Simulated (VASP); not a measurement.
Write the native input for VASP 6.6.1 that does the following.

```
Task                   : single point
Functional             : LDA
Potentials or basis    : VASP PAW LDA potentials, release 64 (Li_sv, O)
Cutoff                 : 750 eV
k mesh                 : 10 × 10 × 10
Occupations            : gaussian, width 0.05 eV
Spin                   : no spin polarisation
Dipole correction      : no
Further INCAR settings : ALGO = Normal; EDIFF = 1e-06; NBANDS = 13
```

The structure of Li2O lies in POSCAR:

```
Li2O
1.0
    0.0000000000      2.2842648250      2.2842648250
    2.2842648250      0.0000000000      2.2842648250
    2.2842648250      2.2842648250      0.0000000000
Li O
2 1
Direct
    0.2604150709      0.2395849291      0.2395849291
    0.7604150709      0.7395849291      0.7395849291
   -0.0090356387      0.0090356387      0.0090356387
```

One way to write it, as run:

INCAR

```
SYSTEM = Li2O
PREC = Accurate ; ENCUT = 750
EDIFF = 1E-6 ; ISMEAR = 0
SIGMA = 0.05 ; LREAL = .FALSE.
LASPH = .TRUE. ; NELM = 120
ALGO = Normal ; ISIF = 2
LWAVE = .FALSE. ; LCHARG = .TRUE.
GGA = CA ; LELF = .TRUE.
LVHAR = .TRUE. ; NBANDS = 13
GGA_COMPAT = .FALSE.
```

KPOINTS

```
regular mesh
0
G
  10 10 10
  0 0 0
```

Potentials or basis: VASP PAW LDA potentials, release 64 (Li_sv, O).

Run with:

```console
$ cat potpaw_LDA.64/Li_sv/POTCAR potpaw_LDA.64/O/POTCAR > POTCAR
$ mpirun -np 1 vasp_std > vasp.out
```

It gave:

The pressure is -4.1 GPa, the largest force is 0.467 eV/Å and the band gap on the k mesh is 4.84 eV, indirect (least direct gap 5.47 eV).

Run time: 48 s on 1 thread of Intel Xeon 6975P-C, on a shared host, peak memory 0.17 GiB.
